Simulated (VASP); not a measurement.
# K4S3O4 (Amm2) in VASP: single point with PBE

Aim: the single point of K4S3O4 with PBE.

Everything below comes from runs of VASP 6.6.1. Logs are shortened: lines on timing, memory, paths and dates and some standing lists are left out, and cuts for length are marked.

### 1 The cell of the first run

The structure is orthorhombic, space group Amm2 (No. 38). The conventional cell has a = 8.756 Å, b = 4.129 Å, c = 13.278 Å, α = 90.00°, β = 90.00°, γ = 90.00°. K (site symmetry mm2) has 4 O at 2.36 to 2.41 Å within 3.1 Å. Within 3.3 Å of K (site symmetry mm2) lie 4 O at 2.44 to 2.45 Å and 4 S at 3.24 Å. Within 3.4 Å of K (site symmetry m) lie 4 O at 2.43 to 2.47 Å and 4 S at 3.25 to 3.38 Å. Within 3.4 Å of S (site symmetry m) lie 2 S at 2.54 to 3.17 Å and 4 K at 3.24 to 3.25 Å. Within 4.2 Å of S (site symmetry mm2) lie 4 S at 3.17 to 4.13 Å and 7 K at 3.25 to 4.14 Å and 5 O at 3.64 to 3.65 Å. Within 3.2 Å of O (site symmetry m) lie 4 K at 2.41 to 2.44 Å and 4 O at 2.95 to 3.09 Å. O (site symmetry mm2) has 4 K at 2.36 to 2.45 Å and 4 O at 2.95 Å within 3.1 Å. Within 3.2 Å of O (site symmetry mm2) lie 4 K at 2.45 to 2.47 Å and 4 O at 3.09 Å.

### 2 Single point, PBE

Contents of INCAR:

```
SYSTEM = K4S3O4
ALGO = Normal
EDIFF = 1E-6
ENCUT = 520
GGA = PE
ISIF = 2
ISMEAR = 0
LASPH = .TRUE.
LCHARG = .FALSE.
LREAL = .FALSE.
LWAVE = .FALSE.
NBANDS = 50
NELM = 80
PREC = Accurate
SIGMA = 0.1538
```

Contents of KPOINTS:

```
k-points
0
G
  4 8 8
  0 0 0
```

Contents of POSCAR:

```
K4S3O4
1.0
   -8.7558560000      0.0000000000      0.0000000000
    0.0000000000     -4.1293380000      0.0000000000
    0.0000000000      2.0646690000      6.6390050000
K S O
4 3 4
Direct
    0.0000000000      0.0000000000      0.0000000000
    0.5000000000      0.0186100000      0.0372200000
    0.7637200000      0.6842000000      0.3684000000
    0.2362800000      0.6842000000      0.3684000000
    0.6450000000      0.3565800000      0.7131600000
    0.3550000000      0.3565800000      0.7131600000
    0.0000000000      0.3114500000      0.6229000000
    0.7588000000      0.0876000000      0.1752000000
    0.2412000000      0.0876000000      0.1752000000
    0.0000000000      0.5856000000      0.1712000000
    0.5000000000      0.6174000000      0.2348000000
```

Potentials or basis: VASP PAW PBE potentials, release 64 (K_sv, S, O).

On the command line:

```bash
$ cat potpaw_PBE.64/K_sv/POTCAR potpaw_PBE.64/S/POTCAR potpaw_PBE.64/O/POTCAR > POTCAR
$ mpirun -np 1 vasp_std > vasp.out
```

OUTCAR:

```text
SYSTEM = K4S3O4
   EDIFF = 1E-6
   ENCUT = 520
   GGA = PE
   ISIF = 2
   ISMEAR = 0
   LASPH = .TRUE.
   LREAL = .FALSE.
   NELM = 80
   PREC = Accurate

 ion  position               nearest neighbor table
   1  0.000  0.000  0.000-  10 2.36  10 2.36   9 2.41   8 2.41   7 3.25   7 3.25   3 3.81   4 3.81
                             4 3.81   3 3.81
   2  0.500  0.019  0.037-   8 2.44   9 2.44  11 2.45  11 2.45   6 3.24   5 3.24   5 3.24   6 3.24
                             3 3.80   4 3.80   4 3.80   3 3.80
   3  0.764  0.684  0.368-   8 2.43   8 2.43  10 2.45  11 2.47   5 3.25   5 3.25   2 3.80   2 3.80
                             1 3.81   1 3.81
   4  0.236  0.684  0.368-   9 2.43   9 2.43  10 2.45  11 2.47   6 3.25   6 3.25   2 3.80   2 3.80
                             1 3.81   1 3.81
   5  0.645  0.357  0.713-   6 2.54   2 3.24   2 3.24   3 3.25   3 3.25
   6  0.355  0.357  0.713-   5 2.54   2 3.24   2 3.24   4 3.25   4 3.25
   7  0.000  0.311  0.623-   1 3.25   1 3.25
   8  0.759  0.088  0.175-   1 2.41   3 2.43   3 2.43   2 2.44
   9  0.241  0.088  0.175-   1 2.41   4 2.43   4 2.43   2 2.44
  10  0.000  0.586  0.171-   1 2.36   1 2.36   4 2.45   3 2.45
  11  0.500  0.617  0.235-   2 2.45   2 2.45   4 2.47   3 2.47

  LATTYP: Found a base centered orthorhombic cell.
 ALAT       =     4.1293380000
 B/A-ratio  =     3.2155299469
 C/A-ratio  =     2.1204018659

  Lattice vectors:

 A1 = (   0.0000000000,  -2.0646690000,  -6.6390050000)
 A2 = (   0.0000000000,  -2.0646690000,   6.6390050000)
 A3 = (  -8.7558560000,   0.0000000000,   0.0000000000)

Analysis of symmetry for initial positions (statically):
=====================================================================
 Subroutine PRICEL returns:
 Original cell was already a primitive cell.

 Routine SETGRP: Setting up the symmetry group for a
 base centered orthorhombic supercell.

 Subroutine GETGRP returns: Found  4 space group operations
 (whereof  4 operations were pure point group operations)
 out of a pool of  8 trial point group operations.

The static configuration has the point symmetry C_2v.

Analysis of symmetry for dynamics (positions and initial velocities):
=====================================================================
 Subroutine PRICEL returns:
 Original cell was already a primitive cell.

 Routine SETGRP: Setting up the symmetry group for a
 base centered orthorhombic supercell.

 Subroutine GETGRP returns: Found  4 space group operations
[... 132 lines left out ...]
   NELECT =      78.0000    total number of electrons
   NUPDOWN=      -1.0000    fix difference up-down
   EMIN   =  10.00;   EMAX   =-10.00  energy-range for DOS
   EFERMI =   0.00;   METHOD = LEGACY
   ISMEAR =     0;   SIGMA  =   0.15  broadening in eV -4-tet -1-fermi 0-gaus
   EFERMI_NEDOS =   21; number of points for ismear=-14 and -15
   IALGO  =     38    algorithm
   IMIX   =      4    mixing-type and parameters
     AMIX     =   0.40;   BMIX     =  1.00
     AMIX_MAG =   1.60;   BMIX_MAG =  1.00
  volume/ion in A,a.u.               =      21.82       147.26
  Fermi-wavevector in a.u.,A,eV,Ry     =   1.125500  2.126888 17.235198  1.266751
  Thomas-Fermi vector in A             =   2.262178
   LORBIT       =      0    0 simple, 1 ext, 2 COOP (PROOUT), +10 PAW based schemes
   GGA     = PE    functional components
   LHFCALC =     F    Hartree Fock is set to
   AEXX    =    0.0000 exact exchange contribution
   IVDW    =     0    specifies the selected vdW correction
   LEPSILON=     F    determine dielectric tensor
   LRPA    =     F    only Hartree local field effects (RPA)
 non-spin polarized calculation
 Gauss-broadening in eV      SIGMA  =   0.15
  energy-cutoff  :      520.00
  volume of cell :      240.04
 maximum number of plane-waves:      6528
 NGX is ok and might be reduce to    70

 number of electron      78.0000007 magnetization

 Free energy of the ion-electron system (eV)
  ---------------------------------------------------
  ext. energy  EPLUGINS =         0.00000000
  ---------------------------------------------------
  free energy    TOTEN  =       -32.91273416 eV

  energy without entropy =      -32.57939813  energy(sigma->0) =      -32.74606614

 E-fermi :  -1.0083     XC(G=0):  -8.4506

 val. band max:       -1.0084937747   @ k =   0.5000  -0.3750   0.1250
 cond. band min:      -1.0081959981   @ k =   0.0000   0.2500   0.1250
 fundamental gap:      0.0002977766
 Fermi energy:        -1.0082781442

 k-point     1 :       0.0000    0.0000    0.0000
  band No.  band energies     occupation
      1     -27.5344      2.00000
      2     -27.5001      2.00000
      3     -27.4399      2.00000
      4     -27.4114      2.00000
      5     -16.6668      2.00000
      6     -16.5164      2.00000
[... 1261 lines left out ...]
     49       7.4894      0.00000
     50       7.6212      0.00000

 [... further k-points ...]

------------------------ aborting loop because EDIFF is reached ----------------------------------------

  FORCE on cell =-STRESS in cart. coord.  units (eV):
  Direction    XX          YY          ZZ          XY          YZ          ZX
  --------------------------------------------------------------------------------------
  -------------------------------------------------------------------------------------
  Total       -4.3662321     10.8631917      8.2396927      0.0000000      0.0000000      0.0000000
  in kB      -29.1430743     72.5080099     54.9970705      0.0000000      0.0000000      0.0000000
  external PRESSURE =      32.7873354 kB  Pullay stress =       0.0000000 kB

 VOLUME and BASIS-vectors are now :
 -----------------------------------------------------------------------------
  energy-cutoff  :      520.00
  volume of cell :      240.04
      direct lattice vectors                 reciprocal lattice vectors
    -8.755856000  0.000000000  0.000000000    -0.114209279  0.000000000  0.000000000
     0.000000000 -4.129338000  0.000000000     0.000000000 -0.242169568  0.075312490
     0.000000000  2.064669000  6.639005000     0.000000000  0.000000000  0.150624981

 POSITION                                       TOTAL-FORCE (eV/Angst)
 -----------------------------------------------------------------------------------
      0.00000      0.00000      0.00000        -0.000000      0.000000     -1.516644
     -4.37793     -0.00000      0.24710        -0.000000      0.000000     -0.688892
     -6.68702     -2.06467      2.44581         0.056244     -0.000000      1.008178
     -2.06883     -2.06467      2.44581        -0.056244     -0.000000      1.008178
     -5.64753      0.00000      4.73467         2.148213      0.000000     -0.094433
     -3.10833      0.00000      4.73467        -2.148213      0.000000     -0.094433
      0.00000      0.00000      4.13544        -0.000000      0.000000      0.120367
     -6.64394     -0.00000      1.16315         0.094433      0.000000     -0.078820
     -2.11191     -0.00000      1.16315        -0.094433      0.000000     -0.078820
      0.00000     -2.06467      1.13660        -0.000000      0.000000      0.312042
     -4.37793     -2.06467      1.55884        -0.000000      0.000000      0.103277
 -----------------------------------------------------------------------------------
    total drift:                                0.000000     -0.000016      0.000273

  FREE ENERGIE OF THE ION-ELECTRON SYSTEM (eV)
  ---------------------------------------------------
  free  energy   TOTEN  =       -32.9127341638 eV

  energy  without entropy=      -32.5793981257  energy(sigma->0) =      -32.74606614
```

OSZICAR:

```text
N       E                     dE             d eps       ncg     rms          rms(c)
[... 15 lines left out ...]
DAV:  16    -0.329148648584E+02    0.90217E-02   -0.10111E-01  7448   0.613E-01    0.809E-01
DAV:  17    -0.329134713056E+02    0.13936E-02   -0.71705E-03  7676   0.256E-01    0.496E-01
DAV:  18    -0.329134270542E+02    0.44251E-04   -0.27222E-03  7238   0.145E-01    0.403E-01
DAV:  19    -0.329129611849E+02    0.46587E-03   -0.49439E-03  7368   0.136E-01    0.206E-01
DAV:  20    -0.329128047918E+02    0.15639E-03   -0.28753E-04  7432   0.549E-02    0.118E-01
DAV:  21    -0.329127337975E+02    0.70994E-04   -0.23246E-04  7974   0.331E-02    0.306E-02
DAV:  22    -0.329127349595E+02   -0.11620E-05   -0.82002E-06  7184   0.121E-02    0.195E-02
DAV:  23    -0.329127341638E+02    0.79566E-06   -0.60762E-06  4944   0.600E-03
   1 F= -.32912734E+02 E0= -.32746066E+02  d E =-.333336E+00
```

stdout:

```text
POSCAR found type information on POSCAR K S O
 POSCAR found :  3 types and      11 ions
 scaLAPACK will be used
 LDA part: xc-table for (Slater+PW92), standard interpolation
 POSCAR, INCAR and KPOINTS ok, starting setup
 FFT: planning ... GRIDC
 FFT: planning ... GRID_SOFT
 FFT: planning ... GRID
 WAVECAR not read
 entering main loop
```

It took 31 min on 1 thread of Intel Xeon 8481C, shared host; peak memory 0.73 GiB.

What came out:

```
Free energy            : -32.9127 eV
Pressure               : 3.3 GPa
Largest force          : 2.150 eV/Å
Band gap on the k mesh : zero (bands 39 and 40 overlap by 0.16 eV)
```

Forces in eV/Å, atoms in the order of the input:
```
K    0.000  0.000 -1.517
K    0.000  0.000 -0.689
K    0.056  0.000  1.008
K   -0.056  0.000  1.008
S    2.148  0.000 -0.094
S   -2.148  0.000 -0.094
S    0.000  0.000  0.120
O    0.094  0.000 -0.079
O   -0.094  0.000 -0.079
O    0.000  0.000  0.312
O    0.000  0.000  0.103
```

Stress tensor (GPa, compression positive):
```
-2.91  0.00  0.00
 0.00  7.25  0.00
 0.00  0.00  5.50
```

Caveat: the stress differs along the axes, from -3 to 7 GPa; forces of over 1 eV/Å act on the atoms, so gaps and moduli don't describe the material at rest.
